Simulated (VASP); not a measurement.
## Fe: single point with PBE

Crystal: Fe.

```
CELL_PARAMETERS angstrom
2.46059 0.00000 0.00000
-1.23029 2.13093 0.00000
0.00000 0.00000 3.88971
ATOMIC_POSITIONS crystal
Fe 0.33333 0.66667 0.75000
Fe 0.66667 0.33333 0.25000
```

* Program: VASP 6.6.1
* Task: single point
* Functional: PBE
* Potentials or basis: VASP PAW PBE potentials, release 64 (Fe)
* Cutoff: 520 eV
* k mesh: 27 × 27 × 14
* Occupations: gaussian, width 0.1 eV
* Spin: no spin polarisation
* Dipole correction: no
* Further INCAR settings: ALGO = Normal; EDIFF = 1e-06; NBANDS = 15

- Pressure: -0.7 GPa
- Band gap on the k mesh: zero (band 8 reaches 7.80 eV, above the bottom of band 9 at 5.89 eV)

Stress tensor (GPa, compression positive):
```
-0.59  0.00  0.00
 0.00 -0.59  0.00
 0.00  0.00 -0.80
```

Levels at points of the mesh, in eV from the Fermi level:
```csv
k point,band 5,band 6,band 7,band 8,band 9,band 10,band 11,band 12
"(0.00, 0.00, 0.00)",-1.52,-1.18,-1.18,-0.84,-0.84,0.54,0.71,0.71
"(0.00, 0.00, 0.50)",-1.77,-1.77,-1.77,-1.77,0.32,0.32,0.32,0.32
```

Wall time 2.1 min on 1 thread of AMD EPYC 7R43 64-Core Processor (Zen 3), with other jobs on the host, peak memory 0.23 GiB.

Caveat: the run has no spin polarisation. Spin polarisation is off, so any magnetic state and its effect on volume and gap are missing.
